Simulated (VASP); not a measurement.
# BeAs3 (P6_3/mmc) in VASP: a series of runs

BeAs3 is run at these levels: PBE; tasks: single point, relaxation of cell and atoms.

Program: VASP 6.6.1. These are calculated values, not measurements. Logs are shortened: lines on timing, memory, paths and dates and some standing lists are left out, and cuts for length are marked.

### 1 The cell of the first run

Symmetry: P6_3/mmc, No. 194, hexagonal system. Conventional cell: a = 8.210 Å, b = 8.210 Å, c = 3.592 Å, α = 90.00°, β = 90.00°, γ = 120.00°. Within 3.1 Å of Be (site symmetry -6m2) lie 6 As at 2.32 Å. Within 3.1 Å of As (site symmetry mm2) lie 2 Be at 2.32 Å and 2 As at 2.53 Å.

### 2 Single point, PBE

The input, INCAR:

```
PREC = Accurate
ENCUT = 520
EDIFF = 1E-6
ISMEAR = 0
SIGMA = 0.1
LREAL = F
LASPH = T
NELM = 60
ALGO = Normal
ISIF = 2
LWAVE = F
LCHARG = T
GGA = PE
LELF = T
LVHAR = T
NBANDS = 27
```

The input, KPOINTS:

```
regular mesh
0
Gamma
  6 6 10
```

The input, POSCAR:

```
BeAs3
1.0
    8.2099234904      0.0000000000      0.0000000000
   -4.1049617452      7.1100023058      0.0000000000
    0.0000000000      0.0000000000      3.5924125985
Be As
2 6
Direct
    0.3333333333      0.6666666667      0.2500000000
    0.6666666667      0.3333333333      0.7500000000
    0.7695882035      0.5391764071      0.2500000000
    0.2304117965      0.7695882035      0.7500000000
    0.4608235929      0.2304117965      0.2500000000
    0.2304117965      0.4608235929      0.7500000000
    0.7695882035      0.2304117965      0.2500000000
    0.5391764071      0.7695882035      0.7500000000
```

Potentials or basis: VASP PAW PBE potentials, release 64 (Be, As).

On the command line:

```
$ cat potpaw_PBE.64/Be/POTCAR potpaw_PBE.64/As/POTCAR > POTCAR
$ mpirun -np 1 vasp_std > vasp.out
```

OUTCAR:

```text
PREC = Accurate
   ENCUT = 520
   EDIFF = 1E-6
   ISMEAR = 0
   LREAL = F
   LASPH = T
   NELM = 60
   ISIF = 2
   GGA = PE

 ion  position               nearest neighbor table
   1  0.333  0.667  0.250-   4 2.32   4 2.32   6 2.32   6 2.32   8 2.32   8 2.32
   2  0.667  0.333  0.750-   7 2.32   7 2.32   3 2.32   3 2.32   5 2.32   5 2.32
   3  0.770  0.539  0.250-   2 2.32   2 2.32   7 2.53   5 2.53
   4  0.230  0.770  0.750-   1 2.32   1 2.32   6 2.53   8 2.53
   5  0.461  0.230  0.250-   2 2.32   2 2.32   3 2.53   7 2.53
   6  0.230  0.461  0.750-   1 2.32   1 2.32   8 2.53   4 2.53
   7  0.770  0.230  0.250-   2 2.32   2 2.32   3 2.53   5 2.53
   8  0.539  0.770  0.750-   1 2.32   1 2.32   6 2.53   4 2.53

  LATTYP: Found a hexagonal cell.
 ALAT       =     8.2099234904
 C/A-ratio  =     0.4375695587

  Lattice vectors:

 A1 = (   8.2099234904,   0.0000000000,   0.0000000000)
 A2 = (  -4.1049617452,   7.1100023058,   0.0000000000)
 A3 = (   0.0000000000,   0.0000000000,   3.5924125985)

Analysis of symmetry for initial positions (statically):
=====================================================================
 Subroutine PRICEL returns:
 Original cell was already a primitive cell.

 Routine SETGRP: Setting up the symmetry group for a
 hexagonal supercell.

 Subroutine GETGRP returns: Found 24 space group operations
 (whereof 12 operations were pure point group operations)
 out of a pool of 24 trial point group operations.

The static configuration has the point symmetry D_3d.
 The point group associated with its full space group is D_6h.

Analysis of symmetry for dynamics (positions and initial velocities):
=====================================================================
 Subroutine PRICEL returns:
 Original cell was already a primitive cell.

 Routine SETGRP: Setting up the symmetry group for a
 hexagonal supercell.

 Subroutine GETGRP returns: Found 24 space group operations
 (whereof 12 operations were pure point group operations)
 out of a pool of 24 trial point group operations.

The dynamic configuration has the point symmetry D_3d.
 The point group associated with its full space group is D_6h.

 Subroutine INISYM returns: Found 24 space group operations
 (whereof 12 operations are pure point group operations),
 and found     1 'primitive' translations

----------------------------------------------------------------------------------------

                                     Primitive cell

  volume of cell :     209.6984

  direct lattice vectors                    reciprocal lattice vectors
     8.209923490  0.000000000  0.000000000     0.121803815  0.070323465  0.000000000
    -4.104961745  7.110002306  0.000000000     0.000000000  0.140646930  0.000000000
     0.000000000  0.000000000  3.592412599     0.000000000  0.000000000  0.278364462

  length of vectors
     8.209923490  8.209923490  3.592412599     0.140646930  0.140646930  0.278364462

  position of ions in fractional coordinates (direct lattice)
     0.333333333  0.666666667  0.250000000
     0.666666667  0.333333333  0.750000000
     0.769588203  0.539176407  0.250000000
     0.230411797  0.769588203  0.750000000
     0.460823593  0.230411797  0.250000000
     0.230411797  0.460823593  0.750000000
     0.769588203  0.230411797  0.250000000
     0.539176407  0.769588203  0.750000000

  ion indices of the primitive-cell ions
   primitive index   ion index
                 1           1
                 2           2
                 3           3
                 4           4
                 5           5
                 6           6
                 7           7
                 8           8

----------------------------------------------------------------------------------------

 KPOINTS: regular mesh

Automatic generation of k-mesh.
 Grid dimensions read from file:
 generate k-points for:    6    6   10

 Generating k-lattice:

  Cartesian coordinates                     Fractional coordinates (reciprocal lattice)
[... 59 lines left out ...]
      2     -11.5771      2.00000
      3      -8.0087      2.00000
      4      -8.0080      2.00000
      5      -7.3542      2.00000
      6      -7.3421      2.00000
[... 19 lines left out ...]
     26       5.4653      0.00000
     27       7.3562      0.00000

 k-point     5 :       0.1667    0.1667    0.0000
  band No.  band energies     occupation
      1     -11.7783      2.00000
      2     -11.5045      2.00000
      3      -8.0173      2.00000
      4      -7.8566      2.00000
      5      -7.5312      2.00000
      6      -7.3587      2.00000
[... 19 lines left out ...]
     26       5.7371      0.00000
     27       6.6472      0.00000

 k-point     6 :       0.3333    0.1667    0.0000
  band No.  band energies     occupation
      1     -11.7133      2.00000
      2     -11.5769      2.00000
      3      -8.1104      2.00000
      4      -7.8482      2.00000
      5      -7.5202      2.00000
      6      -7.2339      2.00000
[... 444 lines left out ...]
      1     -11.4681      2.00000
      2     -11.4681      2.00000
      3      -7.8574      2.00000
      4      -7.4250      2.00000
      5      -7.4250      2.00000
      6      -6.9629      2.00000
[... 19 lines left out ...]
     26       7.3403      0.00000
     27       8.0858      0.00000

 k-point    22 :       0.0000    0.0000    0.3000
  band No.  band energies     occupation
      1     -11.4265      2.00000
      2     -11.1509      2.00000
      3      -7.1753      2.00000
      4      -7.1753      2.00000
      5      -7.1589      2.00000
      6      -7.1589      2.00000
[... 19 lines left out ...]
     26       7.1326      0.00000
     27       7.8868      0.00000

 k-point    23 :       0.1667    0.0000    0.3000
  band No.  band energies     occupation
      1     -11.4109      2.00000
      2     -11.1680      2.00000
      3      -7.2875      2.00000
      4      -7.2829      2.00000
      5      -7.0441      2.00000
      6      -7.0433      2.00000
[... 19 lines left out ...]
     26       7.2409      0.00000
     27       7.7105      0.00000

 k-point    24 :       0.3333    0.0000    0.3000
  band No.  band energies     occupation
      1     -11.3704      2.00000
      2     -11.2116      2.00000
      3      -7.3737      2.00000
      4      -7.3635      2.00000
      5      -6.9505      2.00000
      6      -6.9493      2.00000
[... 19 lines left out ...]
     26       7.5088      0.00000
     27       7.7888      0.00000

 [... further k-points ...]

------------------------ aborting loop because EDIFF is reached ----------------------------------------

  FORCE on cell =-STRESS in cart. coord.  units (eV):
  Direction    XX          YY          ZZ          XY          YZ          ZX
  --------------------------------------------------------------------------------------
  -------------------------------------------------------------------------------------
  Total        0.4083683      0.4083683      0.2193439      0.0000000      0.0000000      0.0000000
  in kB        3.1200931      3.1200931      1.6758728      0.0000000      0.0000000      0.0000000
  external PRESSURE =       2.6386864 kB  Pullay stress =       0.0000000 kB

 VOLUME and BASIS-vectors are now :
 -----------------------------------------------------------------------------
  energy-cutoff  :      520.00
  volume of cell :      209.70
      direct lattice vectors                 reciprocal lattice vectors
     8.209923490  0.000000000  0.000000000     0.121803815  0.070323465  0.000000000
    -4.104961745  7.110002306  0.000000000     0.000000000  0.140646930  0.000000000
     0.000000000  0.000000000  3.592412599     0.000000000  0.000000000  0.278364462

 POSITION                                       TOTAL-FORCE (eV/Angst)
 -----------------------------------------------------------------------------------
     -0.00000      4.74000      0.89810         0.000000      0.000000      0.000000
      4.10496      2.37000      2.69431         0.000000      0.000000      0.000000
      4.10496      3.83355      0.89810         0.000000      0.084948     -0.000000
     -1.26747      5.47177      2.69431        -0.073567      0.042474      0.000000
      2.83749      1.63823      0.89810        -0.073567     -0.042474      0.000000
      0.00000      3.27646      2.69431         0.000000     -0.084948      0.000000
      5.37243      1.63823      0.89810         0.073567     -0.042474     -0.000000
      1.26747      5.47177      2.69431         0.073567      0.042474      0.000000
 -----------------------------------------------------------------------------------
    total drift:                               -0.000000      0.000000     -0.000000

  FREE ENERGIE OF THE ION-ELECTRON SYSTEM (eV)
  ---------------------------------------------------
  free  energy   TOTEN  =       -33.9209223797 eV

  energy  without entropy=      -33.9035889885  energy(sigma->0) =      -33.91225568
```

Run time: 6.9 min. Hardware: 1 thread of Intel Xeon 8259CL, shared host; peak memory 0.44 GiB.

Results:

* Free energy: -33.9209 eV
* Pressure: 0.3 GPa
* Largest force: 0.085 eV/Å
* Band gap on the k mesh: zero (bands 17 and 18 overlap by 3.52 eV)

Forces on the atoms (eV/Å):
```
Be   0.000  0.000  0.000
Be   0.000  0.000  0.000
As   0.000  0.085  0.000
As  -0.074  0.042  0.000
As  -0.074 -0.042  0.000
As   0.000 -0.085  0.000
As   0.074 -0.042  0.000
As   0.074  0.042  0.000
```

Caveat: this functional lacks dispersion, which binds layers or chains, so the pressure and a relaxed spacing across them are unreliable.

### 3 Relaxation of cell and atoms, PBE

This run uses another cell than the first one, of 26.47 Å³/atom.

The input, INCAR:

```
ALGO     = Normal         # electronic algorithm
EDIFF    = 1E-7           # SCF threshold, eV
EDIFFG   = -0.04          # ionic threshold
ENCUT    = 600            # plane-wave cutoff, eV
GGA      = PE             # functional
IBRION   = 2              # ionic algorithm
ISIF     = 3              # what is computed and relaxed
ISMEAR   = 0              # smearing method
LASPH    = True           # aspherical terms in the spheres
LCHARG   = False          # write CHGCAR
LREAL    = False          # projectors in reciprocal space
LWAVE    = False          # write WAVECAR
NELM     = 80             # most SCF steps
NSW      = 90             # ionic steps
PREC     = Accurate       # precision mode
SIGMA    = 0.1            # smearing width, eV
```

The input, KPOINTS:

```
k-points
0
Gamma
  3 3 6
```

The input, POSCAR:

```
BeAs3
1.0
    8.2690492448      0.0000000000      0.0000000000
   -4.1345246224      7.1612067112      0.0000000000
    0.0000000000      0.0000000000      3.5757374644
Be As
2 6
Direct
    0.3333333333      0.6666666667      0.2500000000
    0.6666666667      0.3333333333      0.7500000000
    0.7683402570      0.5366805139      0.2500000000
    0.2316597430      0.7683402570      0.7500000000
    0.4633194861      0.2316597430      0.2500000000
    0.2316597430      0.4633194861      0.7500000000
    0.7683402570      0.2316597430      0.2500000000
    0.5366805139      0.7683402570      0.7500000000
```

Potentials or basis: VASP PAW PBE potentials, release 64 (Be, As).

On the command line:

```
$ cat potpaw_PBE.64/Be/POTCAR potpaw_PBE.64/As/POTCAR > POTCAR
$ mpirun -np 1 vasp_std > vasp.out
```

Wall time 13 min (1 thread of Intel Xeon 8259CL, shared host); peak memory 0.41 GiB.

It converged, with:

```
Free energy                           : -33.8053 eV
Relaxed volume                        : 26.55 Å³/atom
Relaxed cell                          : a = 8.219 Å, b = 8.219 Å, c = 3.631 Å, α = 90.00°, β = 90.00°, γ = 120.00°
Space group after relaxing (to 0.1 Å) : P6_3/mmc (No. 194)
Energy gained by relaxing             : 3.4 meV/atom
Ionic steps                           : 7
Pressure after relaxing               : -0.1 GPa
Largest force after relaxing          : 0.035 eV/Å
Band gap on the k mesh                : zero (bands 17 and 18 overlap by 3.45 eV)
```

Forces on the atoms (eV/Å):
```
Be   0.000  0.000  0.000
Be   0.000  0.000  0.000
As   0.000  0.035  0.000
As  -0.030  0.017  0.000
As  -0.030 -0.017  0.000
As   0.000 -0.035  0.000
As   0.030 -0.017  0.000
As   0.030  0.017  0.000
```

The path:
| step | energy change (eV) | largest force (eV/Å) | pressure (GPa) | volume (Å³) |
| --- | --- | --- | --- | --- |
| 1 | 0.0000 | 0.2106 | 0.94 | 211.74 |
| 2 | -0.0152 | 0.1861 | -0.77 | 216.55 |
| 3 | -0.0199 | 0.0591 | -0.23 | 214.95 |
| 4 | -0.0232 | 0.0756 | -0.07 | 214.46 |
| 5 | -0.0234 | 0.0543 | -0.10 | 214.54 |
| 6 | -0.0244 | 0.0493 | -0.11 | 214.00 |
| 7 | -0.0272 | 0.0348 | -0.14 | 212.40 |

Final structure:
```
Be As
1.0
     8.21874    0.00000    0.00000
    -4.10937    7.11764    0.00000
     0.00000    0.00000    3.63082
Be As
2 6
Direct
  0.33333 0.66667 0.25000
  0.66667 0.33333 0.75000
  0.76934 0.53869 0.25000
  0.23066 0.76934 0.75000
  0.46131 0.23066 0.25000
  0.23066 0.46131 0.75000
  0.76934 0.23066 0.25000
  0.53869 0.76934 0.75000
```

Levels at points of the mesh, in eV from the Fermi level:
```csv
k point,band 14,band 15,band 16,band 17,band 18,band 19,band 20,band 21,band 22
"(0.00, 0.00, 0.00)",-2.79,0.27,1.27,1.27,1.36,1.36,1.49,1.49,2.26
"(0.00, 0.00, 0.50)",-3.43,-1.53,-1.53,-1.53,-1.53,2.25,2.25,2.60,2.60
```

Caveat: this functional lacks dispersion, which binds layers or chains, so the pressure and a relaxed spacing across them are unreliable.

### 4 Relaxation of cell and atoms, PBE

This run uses another cell than the first one, of 25.86 Å³/atom.

The input, INCAR:

```
ALGO     = Normal         # electronic algorithm
EDIFF    = 1E-6           # SCF threshold, eV
EDIFFG   = -0.01          # ionic threshold
ENCUT    = 600            # plane-wave cutoff, eV
GGA      = PE             # functional
IBRION   = 2              # ionic algorithm
ISIF     = 3              # what is computed and relaxed
ISMEAR   = 0              # smearing method
LASPH    = T              # aspherical terms in the spheres
LCHARG   = F              # write CHGCAR
LREAL    = F              # projectors in reciprocal space
LWAVE    = F              # write WAVECAR
NELM     = 80             # most SCF steps
NSW      = 100            # ionic steps
PREC     = Accurate       # precision mode
SIGMA    = 0.1            # smearing width, eV
```

The input, KPOINTS:

```
k-points
0
Gamma
  6 6 10
```

The input, POSCAR:

```
BeAs3
1.0
    8.1165786137      0.0000000000      0.0000000000
   -4.0582893069      7.0291632713      0.0000000000
    0.0000000000      0.0000000000      3.6263489910
Be As
2 6
Direct
    0.3333333333      0.6666666667      0.2500000000
    0.6666666667      0.3333333333      0.7500000000
    0.7705267431      0.5410534861      0.2500000000
    0.2294732569      0.7705267431      0.7500000000
    0.4589465139      0.2294732569      0.2500000000
    0.2294732569      0.4589465139      0.7500000000
    0.7705267431      0.2294732569      0.2500000000
    0.5410534861      0.7705267431      0.7500000000
```

On the command line:

```
$ cat potpaw_PBE.64/Be/POTCAR potpaw_PBE.64/As/POTCAR > POTCAR
$ mpirun -np 1 vasp_std > vasp.out
```

Wall time 51 min (1 thread of Intel Xeon 8259CL, shared host); peak memory 0.53 GiB.

The run converged. Its results:

| Property | Result |
| --- | --- |
| Free energy | -33.9221 eV |
| Relaxed volume | 26.36 Å³/atom |
| Relaxed cell | a = 8.234 Å, b = 8.234 Å, c = 3.591 Å, α = 90.00°, β = 90.00°, γ = 120.00° |
| Space group after relaxing (to 0.1 Å) | P6_3/mmc (No. 194) |
| Energy gained by relaxing | 1.1 meV/atom |
| Ionic steps | 16 |
| Pressure after relaxing | 0.0 GPa |
| Band gap on the k mesh | zero (bands 17 and 18 overlap by 3.52 eV) |

The path:
```tsv
step	energy change (eV)	largest force (eV/Å)	pressure (GPa)	volume (Å³)
1	0.0000	0.0952	0.13	206.89
2	-0.0056	0.0841	-0.29	207.54
3	-0.0056	0.0716	-0.26	207.49
4	-0.0078	0.0024	0.09	206.47
5	-0.0078	0.0004	0.08	206.50
6	-0.0079	0.0147	0.04	206.74
7	-0.0080	0.0252	0.02	206.90
8	-0.0082	0.0160	0.04	207.16
9	-0.0084	0.0078	0.11	207.82
10	-0.0086	0.0023	0.09	208.10
11	-0.0088	0.0145	0.01	208.96
12	-0.0086	0.0473	-0.15	210.69
13	-0.0088	0.0238	-0.04	209.46
14	-0.0089	0.0168	-0.03	209.86
15	-0.0089	0.0103	-0.02	210.19
16	-0.0090	0.0019	0.00	210.85
```

Final structure:
```
Be As
1.0
     8.23418    0.00000    0.00000
    -4.11709    7.13101    0.00000
     0.00000    0.00000    3.59096
Be As
2 6
Direct
  0.33333 0.66667 0.25000
  0.66667 0.33333 0.75000
  0.76958 0.53917 0.25000
  0.23042 0.76958 0.75000
  0.46083 0.23042 0.25000
  0.23042 0.46083 0.75000
  0.76958 0.23042 0.25000
  0.53917 0.76958 0.75000
```

Levels at points of the mesh, in eV from the Fermi level:
| k point | band 14 | band 15 | band 16 | band 17 | band 18 | band 19 | band 20 | band 21 | band 22 |
| --- | --- | --- | --- | --- | --- | --- | --- | --- | --- |
| (0.00, 0.00, 0.00) | -3.14 | -0.20 | 0.79 | 0.79 | 1.05 | 1.05 | 1.19 | 1.19 | 2.06 |
| (0.50, 0.00, 0.00) | -2.33 | 0.27 | 0.57 | 0.83 | 0.88 | 1.17 | 1.40 | 1.45 | 1.80 |
| (0.00, 0.00, 0.50) | -3.87 | -1.93 | -1.93 | -1.93 | -1.93 | 1.84 | 1.84 | 2.18 | 2.18 |
| (0.50, 0.00, 0.50) | -3.26 | -2.42 | -2.42 | -2.35 | -2.35 | 1.71 | 1.71 | 1.81 | 1.81 |

Caveat: this functional lacks dispersion, which binds layers or chains, so the pressure and a relaxed spacing across them are unreliable.

### 5 The runs side by side

| task | cell | k mesh | cutoff (eV) | gap on the mesh (eV) | pressure (GPa) | relaxed volume (Å³/atom) | largest force (eV/Å) |
| --- | --- | --- | --- | --- | --- | --- | --- |
| single point | a = 8.210, b = 8.210, c = 3.592 Å, angles 90.0, 90.0, 120.0°, 8 atoms, atomic positions A | 6 × 6 × 10 | 520 | none | 0.3 | - | 0.08 |
| relaxation of cell and atoms | relaxed from a = 8.269, b = 8.269, c = 3.576 Å, angles 90.0, 90.0, 120.0°, 8 atoms, atomic positions B | 3 × 3 × 6 | 600 | none | -0.1 | 26.55 | 0.03 |
| relaxation of cell and atoms | relaxed from a = 8.117, b = 8.117, c = 3.626 Å, angles 90.0, 90.0, 120.0°, 8 atoms, atomic positions C | 6 × 6 × 10 | 600 | none | 0.0 | 26.36 | - |

Alike in all rows: level PBE; potentials or basis VASP PAW PBE potentials, release 64 (Be, As); no spin polarisation; smearing gaussian 0.1 eV.

Caveats: this functional lacks dispersion, which binds layers or chains, so the pressure and a relaxed spacing across them are unreliable.

Total energies depend on the potentials used, so only differences within one code and one set of settings carry meaning.
